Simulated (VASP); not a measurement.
Set up this calculation in VASP 6.6.1, as the native input.

| Quantity | Value |
| --- | --- |
| Task | single point |
| Functional | LDA |
| Potentials or basis | VASP PAW LDA potentials, release 64 (Pt, O, Se) |
| Cutoff | 520 eV |
| k mesh | 12 × 12 × 1 |
| Occupations | gaussian, width 0.01 eV |
| Spin | no spin polarisation |
| Dipole correction | yes |
| Further INCAR settings | ALGO = Normal; EDIFF = 1e-06; NBANDS = 18 |

The structure of PtSeO lies in POSCAR:

```
PtSeO
1.0
    3.9073366618      0.0000000000      0.0000000000
   -1.9536683309      3.3838528102      0.0000000000
    0.0000000000      0.0000000000     29.7059848384
Pt O Se
1 1 1
Direct
    0.3333333333      0.6666666667      0.3017786080
    0.6666666667      0.3333333333      0.3340202827
    0.6666666667      0.3333333333      0.2731088647
```

One way to write it, as run:

INCAR

```
SYSTEM = PtSeO
  PREC = Accurate
  ENCUT = 520
  EDIFF = 1E-6
  ISMEAR = 0
  SIGMA = 0.01
  LREAL = .False.
  LASPH = .True.
  NELM = 60
  ALGO = Normal
  ISIF = 2
  LWAVE = .False.
  LCHARG = .True.
  LDIPOL = .True.
  IDIPOL = 3
  DIPOL = 0.5 0.5 0.303
  GGA = CA
  LELF = .True.
  LVHAR = .True.
  LVACPOTAV = .True.
  NBANDS = 18
```

KPOINTS

```
Automatic mesh
0
Gamma
  12 12 1
  0 0 0
```

Potentials or basis: VASP PAW LDA potentials, release 64 (Pt, O, Se).

Launch:

```console
$ cat potpaw_LDA.64/Pt/POTCAR potpaw_LDA.64/O/POTCAR potpaw_LDA.64/Se/POTCAR > POTCAR
$ mpirun -np 1 vasp_std > vasp.out
```

It gave:

| Property | Result |
| --- | --- |
| Largest force | 0.199 eV/Å |
| Band gap on the k mesh | 1.28 eV (least direct gap 1.34 eV) |

Caveat: spin-orbit coupling is left out, which moves the levels of the heavy elements.

It took 2 min on 1 thread of Intel(R) Xeon(R) 6975P-C (Granite Rapids), with other jobs on the host, peak memory 0.46 GiB.
